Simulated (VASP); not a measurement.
A run of VASP 6.6.1 is set up as follows.

The input INCAR:

```
SYSTEM = As2Pt
  PREC = Accurate
  ENCUT = 500
  EDIFF = 1E-6
  ISMEAR = 1
  SIGMA = 0.05
  LREAL = .False.
  LASPH = .True.
  NELM = 120
  ALGO = Normal
  ISIF = 2
  LWAVE = .False.
  LCHARG = .False.
  GGA = CA
  NBANDS = 52
  GGA_COMPAT = .False.
```

Contents of KPOINTS:

```
regular mesh
0
Gamma
  5 5 5
  0 0 0
```

Contents of POSCAR:

```
As2Pt
1.0
    5.9665000000      0.0000000000      0.0000000000
    0.0000000000      5.9665000000      0.0000000000
    0.0000000000      0.0000000000      5.9665000000
As Pt
8 4
Direct
    0.3830000000      0.3830000000      0.3830000000
    0.1170000000      0.6170000000      0.8830000000
    0.8830000000      0.1170000000      0.6170000000
    0.6170000000      0.8830000000      0.1170000000
    0.6170000000      0.6170000000      0.6170000000
    0.8830000000      0.3830000000      0.1170000000
    0.1170000000      0.8830000000      0.3830000000
    0.3830000000      0.1170000000      0.8830000000
    0.0000000000      0.0000000000      0.0000000000
    0.5000000000      0.0000000000      0.5000000000
    0.5000000000      0.5000000000      0.0000000000
    0.0000000000      0.5000000000      0.5000000000
```

Potentials or basis: VASP PAW LDA potentials, release 64 (As, Pt).

The run is started by

```console
$ cat potpaw_LDA.64/As/POTCAR potpaw_LDA.64/Pt/POTCAR > POTCAR
$ mpirun -np 1 vasp_std > vasp.out
```

Estimate the largest force.

0.008 eV/Å.

What does it give for the band gap on the k mesh?

0.42 eV (least direct gap 1.04 eV).

Predict the pressure.

-1.3 GPa.

Forces on the atoms (eV/Å):
```
As  -0.004 -0.004 -0.004
As   0.004  0.004 -0.004
As  -0.004  0.004  0.004
As   0.004 -0.004  0.004
As   0.004  0.004  0.004
As  -0.004 -0.004  0.004
As   0.004 -0.004 -0.004
As  -0.004  0.004 -0.004
Pt   0.000  0.000  0.000
Pt   0.000  0.000  0.000
Pt   0.000  0.000  0.000
Pt   0.000  0.000  0.000
```

Caveat: spin-orbit coupling is left out, which moves the levels of the heavy elements; an odd mesh through Γ misses points on the zone boundary, where band edges can lie. As with any semilocal functional, this LDA gap is likely too small.

Cost: the LDA single point behind this (12 atoms in its input) needed 96 s of wall time on one MPI rank of Intel Xeon Platinum 8259CL (Skylake/Cascade Lake). The host was shared with other jobs, which can slow a run.
